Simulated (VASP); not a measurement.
Wanted: the native input for a VASP 6.6.1 run.

| Item | Value |
| --- | --- |
| Task | single point |
| Functional | PBE |
| Potentials or basis | VASP PAW PBE potentials, release 64 (Cs_sv, Cl) |
| Cutoff | 500 eV |
| k mesh | 6 × 6 × 6 |
| Occupations | gaussian, width 0.05 eV |
| Spin | no spin polarisation |
| Dipole correction | no |
| Further INCAR settings | ALGO = Normal; EDIFF = 1e-06; NBANDS = 15 |

The structure of CsCl lies in POSCAR:

```
CsCl
1.0
    4.1230000000      0.0000000000      0.0000000000
    0.0000000000      4.1230000000      0.0000000000
    0.0000000000      0.0000000000      4.3291500000
Cs Cl
1 1
Direct
    0.0000000000      0.0000000000      0.0000000000
    0.5000000000      0.5000000000      0.5000000000
```

This cell differs from its parent crystal: strain +0.000 along x and y, +0.050 along z.

One way to write it, as run:

INCAR

```
SYSTEM = CsCl
  PREC = Accurate
  ENCUT = 500
  EDIFF = 1E-6
  ISMEAR = 0
  SIGMA = 0.05
  LREAL = .FALSE.
  LASPH = .TRUE.
  NELM = 120
  ALGO = Normal
  ISIF = 2
  LWAVE = .FALSE.
  LCHARG = .TRUE.
  GGA = PE
  LELF = .TRUE.
  LVHAR = .TRUE.
  NBANDS = 15
  GGA_COMPAT = .FALSE.
```

KPOINTS

```
Automatic mesh
0
G
  6 6 6
  0 0 0
```

Potentials or basis: VASP PAW PBE potentials, release 64 (Cs_sv, Cl).

Launch:

```sh
$ cat potpaw_PBE.64/Cs_sv/POTCAR potpaw_PBE.64/Cl/POTCAR > POTCAR
$ mpirun -np 1 vasp_std > vasp.out
```

It gave:

```yaml
Pressure: 0.2 GPa
Band_gap_on_the_k_mesh: 4.95 eV, direct
```

Caveat: the cell differs from its parent crystal (strain +0.000 along x and y, +0.050 along z); spin-orbit coupling is left out, which moves the levels of the heavy elements.

It took 46 s on 1 thread of Intel Xeon 8259CL, with other jobs on the host, peak memory 0.19 GiB.
